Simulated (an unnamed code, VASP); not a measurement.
# One calculation of CrO2, two programs

File INCAR:

```
SYSTEM = CrO2
PREC = Accurate
ENCUT = 700
EDIFF = 1E-6
ISMEAR = -1
SIGMA = 0.05
LREAL = .False.
LASPH = .True.
NELM = 200
ALGO = Normal
ISIF = 2
LWAVE = .False.
LCHARG = .False.
ISPIN = 2
MAGMOM = 3 0 0
LORBIT = 11
LMAXMIX = 4
GGA = PE
NBANDS = 24
GGA_COMPAT = .False.
```

File KPOINTS:

```
Automatic mesh
0
Gamma
  10 10 10
  0 0 0
```

File POSCAR:

```
CrO2
1.0
    1.4899679969      0.8602334241      4.7899538005
   -1.4899679969      0.8602334241      4.7899538005
    0.0000000000     -1.7204668482      4.7899538005
Cr O
1 2
Direct
    0.5000000000      0.5000000000      0.5000000000
    0.2309180000      0.2309180000      0.2309180000
    0.7690820000      0.7690820000      0.7690820000
```

File input.yaml:

```yaml
crystal:
  lattice:
    - [1.4899679969, 0.8602334241, 4.7899538005]
    - [-1.4899679969, 0.8602334241, 4.7899538005]
    - [0.0, -1.7204668482, 4.7899538005]
  atoms:
    - { symbol: Cr, position: [0.5, 0.5, 0.5], spin: 3.0 }
    - { symbol: O, position: [0.230918, 0.230918, 0.230918] }
    - { symbol: O, position: [0.769082, 0.769082, 0.769082] }
hamiltonian:
  xc: pbe
  pseudopotentials: { kind: paw }
magnetization:
  spin_polarized: true
kpoints:
  mp_grid: { grid: [10, 10, 10] }
scf:
  occupations: { method: fermi_dirac, width: 0.05 }
output:
  forces: true
  stress: true
  eigenvalues: true
  write_density: true
  write_potential: true
  elf: true
  volumetric_format: npy
```

Alike in both runs: task single point; functional PBE; k mesh 10 × 10 × 10; occupations fermi-dirac, width 0.05 eV; collinear spin.

```csv
,VASP,unnamed code
version,VASP 6.6.1,unnamed code
potentials or method,"VASP PAW PBE potentials, release 64 (Cr_sv, O)",unnamed-code PAW
plane-wave cutoff (eV),700,420
valence electrons in the cell,26,26
```

```tsv
	VASP	unnamed code	unnamed code less VASP
gap on the k mesh at the Fermi level (eV)	none	none	-
pressure (GPa)	-8.6	-8.1	+0.46
traceless stress, the component that is largest in VASP (GPa)	5.92	6.04	+0.118
rms of the force components (eV/Å)	0.168	0.158	-0.0100
net moment per atom (μB)	0.67	0.67	0.000
size of the moment on the site where the two differ most (μB)	1.99	1.81	-0.179
```

Site moments also hang on the region over which each program counts them. Atom by atom the forces differ by 0.010 eV/Å (rms over components). A gap of «none» marks a metal or a gap that the smearing closes.

How long it took:

- unnamed code: 8 s of wall time on 2 threads of an Arm Neoverse V1, started by `dft run input.yaml --threads 2 --pin off --max-ram 5120MiB --backend cpu --events-out ev --progress --plain --runs-dir out`.

Each time is that of a single run on a host shared with other jobs, which can slow it. A run may also have computed things that aren't shown. The unnamed code was a development build. These times show the scale of the cost.
